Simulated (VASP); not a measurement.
# YLu (P4/mmm) in VASP: single point with LDA

Aim: the single point of YLu with LDA.

All numbers are computed with VASP 6.6.1; they aren't measurements. Logs are shortened: lines on timing, memory, paths and dates and some standing lists are left out, and cuts for length are marked.

## Step 1: The cell of the first run

The structure is tetragonal, space group P4/mmm (No. 123). The conventional cell has a = 3.392 Å, b = 3.392 Å, c = 4.766 Å, α = 90.00°, β = 90.00°, γ = 90.00°. Within 4.4 Å of Lu (site symmetry 4/mmm) lie 8 Y at 3.38 Å and 4 Lu at 3.39 Å. Within 4.4 Å of Y (site symmetry 4/mmm) lie 8 Lu at 3.38 Å and 4 Y at 3.39 Å.

## Step 2: Single point, LDA

INCAR

```
SYSTEM = YLu
ALGO = Normal
EDIFF = 1E-6
ENCUT = 520
GGA = CA
ISIF = 2
ISMEAR = -1
LASPH = .TRUE.
LCHARG = .TRUE.
LELF = .TRUE.
LREAL = .FALSE.
LVHAR = .TRUE.
LWAVE = .FALSE.
NBANDS = 44
NELM = 80
PREC = Accurate
SIGMA = 0.05
```

KPOINTS

```
k-points
0
G
  5 5 5
  0 0 0
```

POSCAR

```
YLu
1.0
    4.7657012088      0.0000000000      0.0000000000
    0.0000000000      4.7965705485      0.0000000000
    0.0000000000      0.0000000000      4.7965705485
Lu Y
2 2
Direct
    0.0000000000      0.0000000000      0.0000000000
    0.0000000000      0.5000000000      0.5000000000
    0.5000000000      0.0000000000      0.5000000000
    0.5000000000      0.5000000000      0.0000000000
```

Potentials or basis: VASP PAW PBE potentials, release 64 (Lu, Y_sv).

Launch:

```
cat potpaw_PBE.64/Lu/POTCAR potpaw_PBE.64/Y_sv/POTCAR > POTCAR
mpirun -np 1 vasp_std > vasp.out
```

OUTCAR:

```text
SYSTEM = YLu
   EDIFF = 1E-6
   ENCUT = 520
   GGA = CA
   ISIF = 2
   ISMEAR = -1
   LASPH = .TRUE.
   LREAL = .FALSE.
   NELM = 80
   PREC = Accurate

 ion  position               nearest neighbor table
   1  0.000  0.000  0.000-   3 3.38   4 3.38   3 3.38   4 3.38   3 3.38   4 3.38   3 3.38   4 3.38
                             2 3.39   2 3.39   2 3.39   2 3.39
   2  0.000  0.500  0.500-   3 3.38   4 3.38   4 3.38   3 3.38   3 3.38   4 3.38   4 3.38   3 3.38
                             1 3.39   1 3.39   1 3.39   1 3.39
   3  0.500  0.000  0.500-   1 3.38   2 3.38   1 3.38   2 3.38   1 3.38   2 3.38   1 3.38   2 3.38
                             4 3.39   4 3.39   4 3.39   4 3.39
   4  0.500  0.500  0.000-   1 3.38   2 3.38   2 3.38   1 3.38   1 3.38   2 3.38   2 3.38   1 3.38
                             3 3.39   3 3.39   3 3.39   3 3.39
[... 7 lines left out ...]
 A1 = (   0.0000000000,   4.7965705485,   0.0000000000)
 A2 = (   0.0000000000,   0.0000000000,   4.7965705485)
 A3 = (   4.7657012088,   0.0000000000,   0.0000000000)

Analysis of symmetry for initial positions (statically):
=====================================================================
 Subroutine PRICEL returns following result:

  LATTYP: Found a simple tetragonal cell.
 ALAT       =     3.3916875613
 C/A-ratio  =     1.4051120932

  Lattice vectors:

 A1 = (   0.0000000000,   2.3982852743,  -2.3982852743)
 A2 = (   0.0000000000,   2.3982852743,   2.3982852743)
 A3 = (   4.7657012088,   0.0000000000,   0.0000000000)

   2 primitive cells build up your supercell.

 Routine SETGRP: Setting up the symmetry group for a
 simple tetragonal supercell.

 Subroutine GETGRP returns: Found 16 space group operations
 (whereof 16 operations were pure point group operations)
 out of a pool of 16 trial point group operations.

The static configuration has the point symmetry D_4h.

Analysis of symmetry for dynamics (positions and initial velocities):
=====================================================================
 Subroutine PRICEL returns following result:

  LATTYP: Found a simple tetragonal cell.
 ALAT       =     3.3916875613
 C/A-ratio  =     1.4051120932

  Lattice vectors:

 A1 = (   0.0000000000,   2.3982852743,  -2.3982852743)
 A2 = (   0.0000000000,   2.3982852743,   2.3982852743)
 A3 = (   4.7657012088,   0.0000000000,   0.0000000000)

   2 primitive cells build up your supercell.

 Routine SETGRP: Setting up the symmetry group for a
 simple tetragonal supercell.

 Subroutine GETGRP returns: Found 16 space group operations
 (whereof 16 operations were pure point group operations)
[... 95 lines left out ...]
   EDIFF  = 0.1E-05   stopping-criterion for ELM
   LREAL  =      F    real-space projection
   EDIFFG = 0.1E-04   stopping-criterion for IOM
   NSW    =      0    number of steps for IOM
   IBRION =     -1    ionic relax: 0-MD 1-quasi-New 2-CG
   NFREE  =      0    steps in history (QN), initial steepest desc. (CG)
   ISIF   =      2    stress and relaxation
   ISYM   =      2    0-nonsym 1-usesym 2-fastsym
   POTIM  = 0.5000    time-step for ionic-motion
   TEBEG  =    0.0;   TEEND  =   0.0 temperature during run
   PSTRESS=    0.0 pullay stress
   NELECT =      72.0000    total number of electrons
   NUPDOWN=      -1.0000    fix difference up-down
   EMIN   =  10.00;   EMAX   =-10.00  energy-range for DOS
   EFERMI =   0.00;   METHOD = LEGACY
   ISMEAR =    -1;   SIGMA  =   0.05  broadening in eV -4-tet -1-fermi 0-gaus
   EFERMI_NEDOS =   21; number of points for ismear=-14 and -15
   IALGO  =     38    algorithm
   IMIX   =      4    mixing-type and parameters
     AMIX     =   0.40;   BMIX     =  1.00
     AMIX_MAG =   1.60;   BMIX_MAG =  1.00
  volume/ion in A,a.u.               =      27.41       184.98
  Fermi-wavevector in a.u.,A,eV,Ry     =   1.422950  2.688985 27.548878  2.024785
  Thomas-Fermi vector in A             =   2.543599
   LORBIT       =      0    0 simple, 1 ext, 2 COOP (PROOUT), +10 PAW based schemes
   GGA     = CA    functional components
   LHFCALC =     F    Hartree Fock is set to
   AEXX    =    0.0000 exact exchange contribution
   IVDW    =     0    specifies the selected vdW correction
   LEPSILON=     F    determine dielectric tensor
   LRPA    =     F    only Hartree local field effects (RPA)
 non-spin polarized calculation
  energy-cutoff  :      520.00
  volume of cell :      109.64
 maximum number of plane-waves:      2969
 NGX is ok and might be reduce to    36

 number of electron      71.9999998 magnetization

 Free energy of the ion-electron system (eV)
  ---------------------------------------------------
  ext. energy  EPLUGINS =         0.00000000
  ---------------------------------------------------
  free energy    TOTEN  =       -24.26975333 eV

  energy without entropy =      -24.22064087  energy(sigma->0) =      -24.24519710

 E-fermi :   2.9635     XC(G=0): -10.8203

 val. band max:        2.9627529322   @ k =   0.0000   0.4000   0.2000
 cond. band min:       2.9836968105   @ k =   0.2000   0.4000   0.4000
 fundamental gap:      0.0209438783
 Fermi energy:         2.9634696419

 k-point     1 :       0.0000    0.0000    0.0000
  band No.  band energies     occupation
      1     -52.7947      2.00000
      2     -52.7682      2.00000
      3     -39.0108      2.00000
      4     -38.9208      2.00000
      5     -23.8048      2.00000
      6     -23.8048      2.00000
[... 835 lines left out ...]
     43       4.9683      0.00000
     44       5.0518      0.00000

------------------------ aborting loop because EDIFF is reached ----------------------------------------

  FORCE on cell =-STRESS in cart. coord.  units (eV):
  Direction    XX          YY          ZZ          XY          YZ          ZX
  --------------------------------------------------------------------------------------
  -------------------------------------------------------------------------------------
  Total        0.0107827      0.0193183      0.0193183      0.0000000      0.0000000      0.0000000
  in kB        0.1575610      0.2822867      0.2822867      0.0000000      0.0000000      0.0000000
  external PRESSURE =       0.2407115 kB  Pullay stress =       0.0000000 kB

 VOLUME and BASIS-vectors are now :
 -----------------------------------------------------------------------------
  energy-cutoff  :      520.00
  volume of cell :      109.64
      direct lattice vectors                 reciprocal lattice vectors
     4.765701209  0.000000000  0.000000000     0.209832710  0.000000000  0.000000000
     0.000000000  4.796570549  0.000000000     0.000000000  0.208482287  0.000000000
     0.000000000  0.000000000  4.796570549     0.000000000  0.000000000  0.208482287

 POSITION                                       TOTAL-FORCE (eV/Angst)
 -----------------------------------------------------------------------------------
      0.00000      0.00000      0.00000         0.000000     -0.000000     -0.000000
      0.00000      2.39829      2.39829         0.000000      0.000000     -0.000000
      2.38285      0.00000      2.39829        -0.000000     -0.000000      0.000000
      2.38285      2.39829      0.00000        -0.000000      0.000000     -0.000000
 -----------------------------------------------------------------------------------
    total drift:                                0.000000      0.000000      0.000000

  FREE ENERGIE OF THE ION-ELECTRON SYSTEM (eV)
  ---------------------------------------------------
  free  energy   TOTEN  =       -24.2697533304 eV

  energy  without entropy=      -24.2206408746  energy(sigma->0) =      -24.24519710
```

OSZICAR:

```text
N       E                     dE             d eps       ncg     rms          rms(c)
DAV:   1     0.566371698785E+03    0.56637E+03   -0.29336E+04  2324   0.478E+03
DAV:   2     0.555920750787E+02   -0.51078E+03   -0.49327E+03  1952   0.705E+02
DAV:   3    -0.139718001435E+02   -0.69564E+02   -0.67210E+02  1904   0.168E+02
DAV:   4    -0.245426159287E+02   -0.10571E+02   -0.10259E+02  2608   0.435E+01
DAV:   5    -0.250565645754E+02   -0.51395E+00   -0.51281E+00  2576   0.941E+00    0.332E+01
DAV:   6    -0.243139148034E+02    0.74265E+00   -0.25154E+00  2412   0.108E+01    0.210E+01
DAV:   7    -0.242712111614E+02    0.42704E-01   -0.99550E-01  2264   0.541E+00    0.303E+00
DAV:   8    -0.242716102752E+02   -0.39911E-03   -0.13254E-01  2312   0.252E+00    0.114E+00
DAV:   9    -0.242699497915E+02    0.16605E-02   -0.25454E-02  2048   0.899E-01    0.419E-01
DAV:  10    -0.242697537230E+02    0.19607E-03   -0.32189E-03  2152   0.334E-01    0.127E-01
DAV:  11    -0.242697527101E+02    0.10130E-05   -0.27666E-04  2320   0.116E-01    0.199E-02
DAV:  12    -0.242697533268E+02   -0.61679E-06   -0.19394E-05  2364   0.268E-02    0.725E-03
DAV:  13    -0.242697533304E+02   -0.35216E-08   -0.17279E-06  1272   0.811E-03
   1 F= -.24269753E+02 E0= -.24245197E+02  d E =-.491125E-01
```

Wall time 45 s (1 thread of Intel Xeon 8481C, shared host); peak memory 0.23 GiB.

What came out:

| Item | Value |
| --- | --- |
| Free energy | -24.2698 eV |
| Pressure | 0.0 GPa |
| Band gap on the k mesh | zero (bands 36 and 37 overlap by 1.66 eV) |

Levels at points of the mesh, in eV from the Fermi level:
| k point | band 35 | band 36 | band 37 | band 38 | band 39 | band 40 |
| --- | --- | --- | --- | --- | --- | --- |
| (0.00, 0.00, 0.00) | -1.13 | -1.11 | -1.11 | 2.03 | 2.03 | 2.10 |

Caveat: the PAW data sets were made with another functional, which shifts forces and pressure a little; spin-orbit coupling is left out, which moves the levels of the heavy elements.

The gap in the log of VASP goes by the Fermi energy; the results here count the filled bands.